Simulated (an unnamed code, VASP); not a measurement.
TiSi in VASP and in the unnamed code

```
Ti Si
1.0
     3.79895    0.00000    0.00000
     0.00000    1.80670    2.13948
     0.00000   -1.80670    2.13948
Ti Si
1 1
Cartesian
  0.0210 -0.0225 0.1067
  1.9153 -0.0224 2.3437
```

Alike in both runs: task single point; functional LDA; k mesh 4 × 5 × 5; occupations fermi-dirac, width 0.1 eV; no spin polarisation.

|  | VASP | unnamed code |
| --- | --- | --- |
| version | VASP 6.6.1 | unnamed code |
| potentials or method | VASP PAW LDA potentials, release 64 (Ti_sv, Si) | plane waves, PAW |
| plane-wave cutoff (eV) | 500 | 420 |
| valence electrons in the cell | 16 | 16 |

|  | VASP | unnamed code | unnamed code less VASP |
| --- | --- | --- | --- |
| gap on the k mesh at the Fermi level (eV) | none | none | - |
| rms of the force components (eV/Å) | 0.038 | 0.038 | -0.0005 |

LDA's correlation is that of Perdew and Zunger in VASP and of Perdew and Wang (1992) in the unnamed code. Atom by atom the forces differ by 0.000 eV/Å (rms over components). A gap of «none» marks a metal or a gap that the smearing closes.

The k mesh is coarse, so the values compare programs but aren't converged.
